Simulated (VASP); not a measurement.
The system is Pb.

```xyz
2
Lattice="0.0000 3.2859 3.2859 3.2859 0.0000 3.2859 3.2859 3.2859 0.0000" Properties=species:S:1:pos:R:3 pbc="T T T"
Pb    3.2859    3.2859    3.2859
Pb    4.9288    4.9288    4.9288
```

This isn't the form of Pb at room conditions, which is fcc.

- Program: VASP 6.6.1
- Task: relaxation of cell and atoms
- Functional: r2SCAN
- Potentials or basis: VASP PAW PBE potentials, release 64 (Pb_d)
- Cutoff: 550 eV
- k mesh: 4 × 4 × 4
- Occupations: gaussian, width 0.1 eV
- Spin: no spin polarisation

At the start: pressure 8.4 GPa; volume 35.48 Å³/atom.

Q: Where does the relaxation end?

A: Over 3 steps the energy falls by 166.5 meV/atom and the volume is 42.97 Å³/atom (+21.1 %); space group Fd-3m (No. 227, to 0.1 Å) before and after.

The path:
```csv
step,energy change (eV),largest force (eV/Å),pressure (GPa),volume (Å³)
1,0.0000,0.0000,8.36,70.95
2,-0.3049,0.0000,-1.54,91.72
3,-0.3331,0.0000,0.07,85.95
```

Final structure:
```
Pb
1.0
     0.00000    3.50271    3.50271
     3.50271    0.00000    3.50271
     3.50271    3.50271    0.00000
Pb
2
Direct
  0.50000 0.50000 0.50000
  0.75000 0.75000 0.75000
```

Caveat: the k points lie up to 0.39 Å⁻¹ apart in the final cell, too coarse for converged energies and pressures of a metal; the volume moved by over 15 % at a fixed basis, so the end points are rough; the PAW data sets were made with another functional, which shifts forces and pressure a little.

The r2SCAN cell relaxation behind this (2 atoms in its input) took 2.7 min of wall time on one MPI rank of Intel Xeon 8259CL. The command was `mpirun -np 1 vasp_std > vasp.out`. The host was shared with other jobs, which can slow a run.
